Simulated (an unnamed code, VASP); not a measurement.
Ga4AsP3: VASP beside the unnamed code

The input INCAR:

```
PREC = Accurate
ENCUT = 600
EDIFF = 1E-7
ISMEAR = 0
SIGMA = 0.1
LREAL = F
LASPH = T
NELM = 60
ALGO = Normal
ISIF = 3
LWAVE = F
LCHARG = F
GGA = PE
IBRION = 2
NSW = 90
EDIFFG = -0.04
```

Contents of KPOINTS:

```
regular mesh
0
Gamma
  4 4 4
```

POSCAR

```
Ga4AsP3
1.0
    5.4080245900      0.0000000000      0.0000000000
    0.0000000000      5.4080245900      0.0000000000
    0.0000000000      0.0000000000      5.4080245900
Ga P As
4 3 1
Direct
    0.7500000000      0.7500000000      0.7500000000
    0.7500000000      0.2500000000      0.2500000000
    0.2500000000      0.7500000000      0.2500000000
    0.2500000000      0.2500000000      0.7500000000
    0.5000000000      0.5000000000      0.0000000000
    0.5000000000      0.0000000000      0.5000000000
    0.0000000000      0.5000000000      0.5000000000
    0.0000000000      0.0000000000      0.0000000000
```

Input for the unnamed code:

```yaml
crystal:
  lattice:
    - [5.40802459, 0.0, 0.0]
    - [0.0, 5.40802459, 0.0]
    - [0.0, 0.0, 5.40802459]
  atoms:
    - { symbol: Ga, position: [0.75, 0.75, 0.75] }
    - { symbol: Ga, position: [0.75, 0.25, 0.25] }
    - { symbol: Ga, position: [0.25, 0.75, 0.25] }
    - { symbol: Ga, position: [0.25, 0.25, 0.75] }
    - { symbol: P, position: [0.5, 0.5, 0.0] }
    - { symbol: P, position: [0.5, 0.0, 0.5] }
    - { symbol: P, position: [0.0, 0.5, 0.5] }
    - { symbol: As, position: [0.0, 0.0, 0.0] }
basis:
  ecutwfc: 420
kpoints:
  mp_grid: { grid: [4, 4, 4] }
hamiltonian:
  xc: pbe
scf:
  occupations: { method: gaussian, width: 0.1 }
  lower_state_search: "off"
output:
  forces: true
  stress: true
  eigenvalues: true
relax:
  adjacent_minimum: "off"
  f_tol: 0.04
  max_steps: 70
  cell: { stress_tol: 0.4 }
```

Alike in both runs: task relaxation of cell and atoms; functional PBE; k mesh 4 × 4 × 4; occupations gaussian, width 0.1 eV; no spin polarisation.

|  | VASP | unnamed code |
| --- | --- | --- |
| version | VASP 6.6.1 | unnamed code |
| potentials or method | VASP PAW PBE potentials, release 64 (Ga_d, P, As) | scalar-relativistic, plane waves, PAW |
| plane-wave cutoff (eV) | 600 | 420 |
| valence electrons in the cell | 72 | 82 |

```tsv
	VASP	unnamed code	unnamed code less VASP
gap on the k mesh at the Fermi level, each at its own relaxed structure (eV)	1.17	1.19	+0.016
relaxed volume (Å³/atom)	21.49	21.49	-0.007
relaxed length of the cell vector where the two differ most in proportion (Å)	5.561	5.560	-0.0006
```

VASP's potentials hold 72 valence electrons a cell and the unnamed code's 82, so a difference there can come from the potentials and not from the codes.

How long it took:

|  | VASP | unnamed code |
| --- | --- | --- |
| wall time | not given | 17 s |
| run on | 1 core | 1 thread |
| processor | virtual AMD Turin | Intel Xeon 6975P-C (Granite Rapids) |
| launch command | `mpirun -np 1 vasp_std > vasp.out` | `dft run input.yaml --threads 1 --pin off --max-ram 2560MiB --backend cpu --events-out ev --progress --plain --runs-dir out` |

Each run was timed once on a shared host, so it is rough. The unnamed code's time covers its whole relaxation, of 4 steps. The unnamed code was a development build. These times show the scale of the cost.
